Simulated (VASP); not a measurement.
# AlB2P3 (I-4m2) in VASP: relaxation of cell and atoms with PBE

Aim: the relaxation of cell and atoms of AlB2P3 with PBE.

Everything below comes from runs of VASP 6.6.1. Logs are shortened: lines on timing, memory, paths and dates and some standing lists are left out, and cuts for length are marked.

**1. The cell of the first run**

It takes space group I-4m2 (No. 119, tetragonal). Conventional cell: a = 3.396 Å, b = 3.396 Å, c = 15.080 Å, α = 90.00°, β = 90.00°, γ = 90.00°. Al (site symmetry -4m2) has 4 P at 2.31 Å within 3.1 Å. B (site symmetry 2mm) has 4 P at 2.02 to 2.03 Å within 2.7 Å. P (site symmetry 2mm) has 2 B at 2.02 Å and 2 Al at 2.31 Å within 2.7 Å. P (site symmetry -4m2) has 4 B at 2.03 Å within 2.7 Å.

**2. Relaxation of cell and atoms, PBE**

File INCAR:

```
SYSTEM = AlB2P3
PREC = Accurate
ENCUT = 600
EDIFF = 1E-6
ISMEAR = 0
SIGMA = 0.02
LREAL = .False.
LASPH = .True.
NELM = 60
ALGO = Normal
ISIF = 3
LWAVE = .False.
LCHARG = .False.
GGA = PE
IBRION = 2
NSW = 100
EDIFFG = -0.01
```

File KPOINTS:

```
Automatic mesh
0
Gamma
  12 12 12
  0 0 0
```

File POSCAR:

```
AlB2P3
1.0
   -1.6978036118      1.6978036118      7.5401271696
    1.6978036118     -1.6978036118      7.5401271696
    1.6978036118      1.6978036118     -7.5401271696
Al B P
1 2 3
Direct
    0.0000000000      0.0000000000      0.0000000000
    0.6763958506      0.6763958506      0.0000000000
    0.3236041494      0.3236041494      0.0000000000
    0.3962104792      0.8962104792      0.5000000000
    0.1037895208      0.6037895208      0.5000000000
    0.7500000000      0.2500000000      0.5000000000
```

Potentials or basis: VASP PAW PBE potentials, release 64 (Al, B, P).

Started as:

```
> cat potpaw_PBE.64/Al/POTCAR potpaw_PBE.64/B/POTCAR potpaw_PBE.64/P/POTCAR > POTCAR
> mpirun -np 1 vasp_std > vasp.out
```

OUTCAR:

```text
SYSTEM = AlB2P3
   PREC = Accurate
   ENCUT = 600
   EDIFF = 1E-6
   ISMEAR = 0
   LREAL = .False.
   LASPH = .True.
   NELM = 60
   ISIF = 3
   GGA = PE
   IBRION = 2
   NSW = 100
   EDIFFG = -0.01

 ion  position               nearest neighbor table
   1  0.000  0.000  0.000-   5 2.31   4 2.31   5 2.31   4 2.31
   2  0.676  0.676  0.000-   5 2.02   5 2.02   6 2.03   6 2.03
   3  0.324  0.324  0.000-   4 2.02   4 2.02   6 2.03   6 2.03
   4  0.396  0.896  0.500-   3 2.02   3 2.02   1 2.31   1 2.31
   5  0.104  0.604  0.500-   2 2.02   2 2.02   1 2.31   1 2.31
   6  0.750  0.250  0.500-   3 2.03   2 2.03   3 2.03   2 2.03

  LATTYP: Found a body centered tetragonal cell.
 ALAT       =     3.3956072236
 C/A-ratio  =     4.4411068025

  Lattice vectors:

 A1 = (  -1.6978036118,   1.6978036118,   7.5401271696)
 A2 = (   1.6978036118,  -1.6978036118,   7.5401271696)
 A3 = (   1.6978036118,   1.6978036118,  -7.5401271696)

Analysis of symmetry for initial positions (statically):
=====================================================================
 Subroutine PRICEL returns:
 Original cell was already a primitive cell.

 Routine SETGRP: Setting up the symmetry group for a
 body centered tetragonal supercell.

 Subroutine GETGRP returns: Found  8 space group operations
 (whereof  8 operations were pure point group operations)
 out of a pool of 16 trial point group operations.

The static configuration has the point symmetry D_2d.

Analysis of symmetry for dynamics (positions and initial velocities):
=====================================================================
 Subroutine PRICEL returns:
 Original cell was already a primitive cell.

 Routine SETGRP: Setting up the symmetry group for a
 body centered tetragonal supercell.

 Subroutine GETGRP returns: Found  8 space group operations
 (whereof  8 operations were pure point group operations)
 out of a pool of 16 trial point group operations.

The dynamic configuration has the point symmetry D_2d.

 Subroutine INISYM returns: Found  8 space group operations
 (whereof  8 operations are pure point group operations),
 and found     1 'primitive' translations

----------------------------------------------------------------------------------------

                                     Primitive cell

  volume of cell :      86.9388

  direct lattice vectors                    reciprocal lattice vectors
    -1.697803612  1.697803612  7.540127170     0.000000000  0.294498137  0.066311879
     1.697803612 -1.697803612  7.540127170     0.294498137  0.000000000  0.066311879
     1.697803612  1.697803612 -7.540127170     0.294498137  0.294498137  0.000000000

  length of vectors
     7.913191009  7.913191009  7.913191009     0.301871525  0.301871525  0.416483259

  position of ions in fractional coordinates (direct lattice)
     0.000000000  0.000000000  0.000000000
     0.676395851  0.676395851  0.000000000
     0.323604149  0.323604149  0.000000000
     0.396210479  0.896210479  0.500000000
     0.103789521  0.603789521  0.500000000
     0.750000000  0.250000000  0.500000000

  ion indices of the primitive-cell ions
   primitive index   ion index
                 1           1
                 2           2
                 3           3
                 4           4
                 5           5
                 6           6

----------------------------------------------------------------------------------------

 KPOINTS: Automatic mesh

Automatic generation of k-mesh.
 Grid dimensions read from file:
 generate k-points for:   12   12   12

 Generating k-lattice:

  Cartesian coordinates                     Fractional coordinates (reciprocal lattice)
     0.000000000  0.024541511  0.005525990     0.083333333  0.000000000  0.000000000
     0.024541511  0.000000000  0.005525990     0.000000000  0.083333333  0.000000000
     0.024541511  0.024541511  0.000000000     0.000000000  0.000000000  0.083333333

  Length of vectors
     0.025155960  0.025155960  0.034706938

  Shift w.r.t. Gamma in fractional coordinates (k-lattice)
     0.000000000  0.000000000  0.000000000

 Subroutine IBZKPT returns following result:
 ===========================================

 Found    163 irreducible k-points:

 Following reciprocal coordinates:
            Coordinates               Weight
  0.000000  0.000000  0.000000      1.000000
  0.083333  0.000000  0.000000      8.000000
  0.166667 -0.000000  0.000000      8.000000
  0.250000  0.000000 -0.000000      8.000000
  0.333333  0.000000  0.000000      8.000000
  0.416667  0.000000  0.000000      8.000000
[... 16 lines left out ...]
  0.500000  0.166667  0.000000     16.000000
 -0.416667  0.166667  0.000000     16.000000
 [... further k-points ...]
   k-points           NKPTS =    163   k-points in BZ     NKDIM =    163   number of bands    NBANDS=     16
   number of dos      NEDOS =    301   number of ions     NIONS =      6
   total plane-waves  NPLWV = 262144
   dimension x,y,z NGX =    64 NGY =   64 NGZ =   64
   dimension x,y,z NGXF=   128 NGYF=  128 NGZF=  128
   ions per type =               1   2   3
   NGX,Y,Z   is equivalent  to a cutoff of  13.45, 13.45, 13.45 a.u.
   NGXF,Y,Z  is equivalent  to a cutoff of  26.89, 26.89, 26.89 a.u.
 SYSTEM =  AlB2P3
   PREC   = accura    normal or accurate (medium, high low for compatibility)
   ISTART =      0    job   : 0-new  1-cont  2-samecut
   ICHARG =      2    charge: 1-file 2-atom 10-const
   ISPIN  =      1    spin polarized calculation?
   LNONCOLLINEAR =      F non collinear calculations
   LSORBIT =      F    spin-orbit coupling
   LASPH  =      T    aspherical Exc in radial PAW
   ENCUT  =  600.0 eV  44.10 Ry    6.64 a.u.  15.80 15.80 15.80*2*pi/ulx,y,z
   NELM   =     60;   NELMIN=  2; NELMDL= -5     # of ELM steps
   EDIFF  = 0.1E-05   stopping-criterion for ELM
   LREAL  =      F    real-space projection
   EDIFFG = -.1E-01   stopping-criterion for IOM
   NSW    =    100    number of steps for IOM
   IBRION =      2    ionic relax: 0-MD 1-quasi-New 2-CG
   NFREE  =      1    steps in history (QN), initial steepest desc. (CG)
   ISIF   =      3    stress and relaxation
   ISYM   =      2    0-nonsym 1-usesym 2-fastsym
   POTIM  = 0.5000    time-step for ionic-motion
   TEBEG  =    0.0;   TEEND  =   0.0 temperature during run
   PSTRESS=    0.0 pullay stress
   NELECT =      24.0000    total number of electrons
   NUPDOWN=      -1.0000    fix difference up-down
   EMIN   =  10.00;   EMAX   =-10.00  energy-range for DOS
   EFERMI =   0.00;   METHOD = LEGACY
   ISMEAR =     0;   SIGMA  =   0.02  broadening in eV -4-tet -1-fermi 0-gaus
   EFERMI_NEDOS =   21; number of points for ismear=-14 and -15
   IALGO  =     38    algorithm
   IMIX   =      4    mixing-type and parameters
     AMIX     =   0.40;   BMIX     =  1.00
     AMIX_MAG =   1.60;   BMIX_MAG =  1.00
  volume/ion in A,a.u.               =      14.49        97.78
  Fermi-wavevector in a.u.,A,eV,Ry     =   1.065960  2.014371 15.459888  1.136270
  Thomas-Fermi vector in A             =   2.201528
   LORBIT       =      0    0 simple, 1 ext, 2 COOP (PROOUT), +10 PAW based schemes
   GGA     = PE    functional components
   LHFCALC =     F    Hartree Fock is set to
   AEXX    =    0.0000 exact exchange contribution
   IVDW    =     0    specifies the selected vdW correction
   LEPSILON=     F    determine dielectric tensor
   LRPA    =     F    only Hartree local field effects (RPA)
 conjugate gradient relaxation of ions
 non-spin polarized calculation
 Gauss-broadening in eV      SIGMA  =   0.02
  energy-cutoff  :      600.00
  volume of cell :       86.94
 maximum number of plane-waves:      2932
   NGX = 31   NGY = 31   NGZ = 31

--------------------------------------- Ionic step        1  -------------------------------------------

 number of electron      24.0000000 magnetization

 Free energy of the ion-electron system (eV)
  ---------------------------------------------------
  ext. energy  EPLUGINS =         0.00000000
  ---------------------------------------------------
  free energy    TOTEN  =       -34.95628865 eV

  energy without entropy =      -34.95628865  energy(sigma->0) =      -34.95628865

------------------------ aborting loop because EDIFF is reached ----------------------------------------

  FORCE on cell =-STRESS in cart. coord.  units (eV):
  Direction    XX          YY          ZZ          XY          YZ          ZX
  --------------------------------------------------------------------------------------
  -------------------------------------------------------------------------------------
  Total       -0.1283512     -0.1283512     -0.0551627      0.0000000      0.0000000      0.0000000
  in kB       -2.3653575     -2.3653575     -1.0165826      0.0000000      0.0000000      0.0000000
  external PRESSURE =      -1.9157659 kB  Pullay stress =       0.0000000 kB
[... 65 lines left out ...]
  energy  without entropy=      -34.9563609559  energy(sigma->0) =      -34.95636096

--------------------------------------- Ionic step        3  -------------------------------------------

 number of electron      24.0000000 magnetization

 Free energy of the ion-electron system (eV)
  ---------------------------------------------------
  ext. energy  EPLUGINS =         0.00000000
  ---------------------------------------------------
  free energy    TOTEN  =       -34.95638921 eV

  energy without entropy =      -34.95638921  energy(sigma->0) =      -34.95638921

 E-fermi :   7.0396     XC(G=0): -10.2238

 val. band max:        6.9629949968   @ k =   0.0000   0.0000   0.0000
 cond. band min:       7.5857982585   @ k =   0.5000   0.5000   0.5000
 fundamental gap:      0.6228032616
 Fermi energy:         7.0395538316

 k-point     1 :       0.0000    0.0000    0.0000
  band No.  band energies     occupation
      1      -7.8089      2.00000
      2      -5.8400      2.00000
      3      -4.8599      2.00000
      4       0.8604      2.00000
      5       1.1987      2.00000
      6       2.6978      2.00000
[... 8 lines left out ...]
     15       9.0262      0.00000
     16       9.3722      0.00000
[... 420 lines left out ...]
  band No.  band energies     occupation
      1      -5.8046      2.00000
      2      -4.7290      2.00000
      3      -4.3072      2.00000
      4      -1.1646      2.00000
      5      -0.7763      2.00000
      6       1.2898      2.00000
[... 8 lines left out ...]
     15      10.4185      0.00000
     16      11.2776      0.00000

 [... further k-points ...]

------------------------ aborting loop because EDIFF is reached ----------------------------------------

  FORCE on cell =-STRESS in cart. coord.  units (eV):
  Direction    XX          YY          ZZ          XY          YZ          ZX
  --------------------------------------------------------------------------------------
  -------------------------------------------------------------------------------------
  Total       -0.0040333     -0.0040333      0.0412166      0.0000000      0.0000000      0.0000000
  in kB       -0.0744515     -0.0744515      0.7608344      0.0000000      0.0000000      0.0000000
  external PRESSURE =       0.2039771 kB  Pullay stress =       0.0000000 kB
[... 21 lines left out ...]
  FREE ENERGIE OF THE ION-ELECTRON SYSTEM (eV)
  ---------------------------------------------------
  free  energy   TOTEN  =       -34.9563892071 eV

  energy  without entropy=      -34.9563892071  energy(sigma->0) =      -34.95638921

 reached required accuracy - stopping structural energy minimisation
```

Run time: 11 min. Hardware: 1 thread of Intel Xeon 6975P-C (Granite Rapids), shared host; peak memory 0.76 GiB.

What came out:

| Quantity | Value |
| --- | --- |
| Free energy | -34.9564 eV |
| Relaxed volume | 14.47 Å³/atom |
| Relaxed cell | a = 7.911 Å, b = 7.911 Å, c = 7.911 Å, α = 155.23°, β = 155.23°, γ = 35.31° |
| Space group after relaxing (to 0.1 Å) | I-4m2 (No. 119) |
| Energy gained by relaxing | 0.0 meV/atom |
| Ionic steps | 3 |
| Pressure after relaxing | 0.0 GPa |
| Band gap on the k mesh | 0.62 eV (least direct gap 0.74 eV) |

Step by step:
```tsv
step	energy change (eV)	largest force (eV/Å)	pressure (GPa)	volume (Å³)
1	0.0000	0.0081	-0.19	86.94
2	-0.0001	0.0064	0.11	86.72
3	-0.0001	0.0015	0.02	86.79
```

Final structure:
```
Al B P
1.0
    -1.69664    1.69664    7.53792
     1.69664   -1.69664    7.53792
     1.69664    1.69664   -7.53792
Al B P
1 2 3
Direct
  0.00000 0.00000 0.00000
  0.67640 0.67640 0.00000
  0.32360 0.32360 0.00000
  0.39623 0.89623 0.50000
  0.10377 0.60377 0.50000
  0.75000 0.25000 0.50000
```

Levels at points of the mesh, in eV from the valence-band top:
```csv
k point,band 8,band 9,band 10,band 11,band 12,band 13,band 14,band 15,band 16
"(0.00, 0.00, 0.00)",-2.87,-2.87,-0.71,0.00,0.00,0.74,0.83,2.06,2.41
"(0.50, 0.00, 0.00)",-3.72,-2.77,-2.73,-2.12,-0.45,1.76,2.61,3.03,3.59
"(0.50, 0.50, 0.00)",-5.04,-4.89,-4.78,-3.96,-3.79,0.71,1.01,2.36,2.86
"(0.50, 0.50, 0.50)",-2.60,-2.60,-2.44,-0.54,-0.54,0.62,0.88,1.82,2.49
```

Caveat: semilocal functionals underestimate gaps, and a narrow one can read as zero.
